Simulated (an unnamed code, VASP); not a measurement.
## One calculation of CoSi4Ru3, two programs

```xyz
8
Lattice="-2.9113 2.9113 2.9113 2.9113 -2.9113 2.9113 2.9113 2.9113 -2.9113" Properties=species:S:1:pos:R:3 pbc="T T T"
Co    0.0000    0.0000    0.0000
Si    1.4556    1.4556    1.4556
Si    1.4556   -1.4556    1.4556
Si   -1.4556    1.4556    1.4556
Si    1.4556    1.4556   -1.4556
Ru    0.0000    2.9113    0.0000
Ru    2.9113    0.0000    0.0000
Ru    0.0000    0.0000    2.9113
```

Alike in both runs: functional PBE; k mesh 4 × 4 × 4; occupations gaussian, width 0.1 eV; collinear spin.

The unnamed code relaxed the structure, and its values are those at the end. VASP's run is a single point on that final structure, the one shown.

```csv
,VASP,unnamed code
version,VASP 6.6.1,unnamed code
potentials or method,"VASP PAW PBE potentials, release 64 (Co, Si, Ru_pv)","scalar-relativistic, plane waves, PAW"
plane-wave cutoff (eV),600,420
valence electrons in the cell,67,81
```

The unnamed code gave:

```
gap on the k mesh at the Fermi level (eV)                     : none
pressure (GPa)                                                : 0.0
net moment per atom (μB)                                      : 0.11
size of the moment on the site where the two differ most (μB) : 0.74
```

Question: Estimate VASP's values.

Answer: gap on the k mesh at the Fermi level (eV): none; pressure (GPa): 0.0; net moment per atom (μB): 0.11; size of the moment on the site where the two differ most (μB): 0.72.

Site moments also hang on the region over which each program counts them. A gap of «none» marks a metal or a gap that the smearing closes. VASP's potentials hold 67 valence electrons a cell and the unnamed code's 81, so a difference there can come from the potentials and not from the codes.

The k mesh is coarse, so the values compare programs but aren't converged.

Cost of the runs:

|  | unnamed code | VASP |
| --- | --- | --- |
| wall time | 34 s | not given |
| run on | 1 thread | 1 core |
| processor | Arm Neoverse V2 | virtual AMD Turin |
| launch command | `dft run input.yaml --threads 1 --pin off --max-ram 2560MiB --backend cpu --events-out ev --progress --plain --runs-dir out` | `mpirun -np 1 vasp_std > vasp.out` |

Each time is that of a single run on a shared host, so it is rough. The unnamed code's time covers its whole relaxation, of 5 steps. The unnamed code was a development build. These times show the scale of the cost.
